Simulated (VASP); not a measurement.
AlRu, 4 atoms in the cell. It takes space group I4/mmm (No. 139, tetragonal). Conventional cell: a = 4.248 Å, b = 4.248 Å, c = 6.008 Å, α = 90.00°, β = 90.00°, γ = 90.00°. Within 3.3 Å of Al (site symmetry mmm) lie 8 Ru at 2.50 to 2.71 Å and 6 Al at 3.00 Å. Within 3.4 Å of Ru (site symmetry 4mm) lie 8 Al at 2.50 to 2.71 Å and 6 Ru at 2.63 to 3.38 Å.  This cell differs from its parent crystal: atoms displaced along a vibrational mode.

| Property | Result |
| --- | --- |
| Program | VASP 6.6.1 |
| Task | single point |
| Functional | PBE |
| Potentials or basis | VASP PAW PBE potentials, release 64 (Al, Ru_pv) |
| Cutoff | 500 eV |
| k mesh | 18 × 18 × 18 |
| Occupations | gaussian, width 0.15 eV |
| Spin | no spin polarisation |
| Dipole correction | no |
| Further INCAR settings | ALGO = Normal; EDIFF = 1e-06; NBANDS = 25 |

Potentials or basis: VASP PAW PBE potentials, release 64 (Al, Ru_pv).

Command:

```sh
$ cat potpaw_PBE.64/Al/POTCAR potpaw_PBE.64/Ru_pv/POTCAR > POTCAR
$ mpirun -np 1 vasp_std > vasp.out
```

Hardware: 1 thread of Oxide Virtual Turin-like Processor (shared host).

Task: How long does it take, and how much memory?

Result: Wall time 5.2 min on 1 thread of Oxide Virtual Turin-like Processor, with other jobs on the host, peak memory 0.54 GiB. Counts: scf iterations 13, k points 480.
